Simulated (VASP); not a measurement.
Write the native input for VASP 6.6.1 that does the following.

- Task: single point
- Functional: HSE06
- Potentials or basis: VASP PAW PBE potentials, release 64 (Pt, Se)
- Cutoff: 520 eV
- k mesh: 6 × 6 × 1
- Occupations: gaussian, width 0.01 eV
- Spin: no spin polarisation
- Dipole correction: yes
- Grid for exact exchange (PRECFOCK): Normal
- Further INCAR settings: ALGO = Normal; EDIFF = 1e-06; NBANDS = 18
- Share of exact exchange: 0.25
- Screening parameter: 0.2079 1/Å

The system is PtSe2, a slab with vacuum.

```
CELL_PARAMETERS angstrom
3.81387 0.00000 0.00000
-1.90694 3.30291 0.00000
0.00000 0.00000 30.06206
ATOMIC_POSITIONS crystal
Pt 0.00000 0.00000 0.29938
Se 0.33333 0.66667 0.34131
Se 0.66667 0.33333 0.25745
```

This cell differs from its parent crystal: strain +3.0%.

The input as run:

POSCAR

```
PtSe2
1.0
    3.8138707794      0.0000000000      0.0000000000
   -1.9069353897      3.3029089817      0.0000000000
    0.0000000000      0.0000000000     30.0620632936
Pt Se
1 2
Direct
    0.0000000000      0.0000000000      0.2993806484
    0.3333333333      0.6666666667      0.3413080586
    0.6666666667      0.3333333333      0.2574532381
```

INCAR.step1

```
  ALGO = Normal
  DIPOL = 0.5 0.5 0.299
  EDIFF = 1E-5
  ENCUT = 520
  GGA = PE
  IDIPOL = 3
  ISIF = 2
  ISMEAR = 0
  LASPH = True
  LCHARG = False
  LDIPOL = True
  LREAL = False
  LWAVE = True
  NBANDS = 18
  NELM = 100
  PREC = Accurate
  SIGMA = 0.01
```

INCAR.step2

```
  ALGO = Normal
  DIPOL = 0.5 0.5 0.299
  EDIFF = 1E-6
  ENCUT = 520
  GGA = PE
  HFSCREEN = 0.2079
  IDIPOL = 3
  ISIF = 2
  ISMEAR = 0
  ISTART = 1
  LASPH = True
  LCHARG = False
  LDIPOL = True
  LHFCALC = True
  LREAL = False
  LWAVE = False
  NBANDS = 18
  NELM = 100
  PREC = Accurate
  PRECFOCK = Normal
  SIGMA = 0.01
```

KPOINTS

```
k-points
0
Gamma
  6 6 1
```

Potentials or basis: VASP PAW PBE potentials, release 64 (Pt, Se).

Command:

```console
$ cat potpaw_PBE.64/Pt/POTCAR potpaw_PBE.64/Se/POTCAR > POTCAR
$ cp INCAR.step1 INCAR
$ mpirun -np 1 vasp_std > vasp.out
$ cp INCAR.step2 INCAR
$ mpirun -np 1 vasp_std > vasp.out
```

It gave:

| Item | Value |
| --- | --- |
| Largest force | 0.277 eV/Å |
| Band gap on the k mesh | 2.19 eV |

Caveat: the cell differs from its parent crystal (strain +3.0%); the PAW data sets were made with another functional, which shifts forces and pressure a little; spin-orbit coupling is left out, which moves the levels of the heavy elements.

It took 55 min on 1 thread of Intel Xeon 8259CL (shared host), peak memory 0.62 GiB.
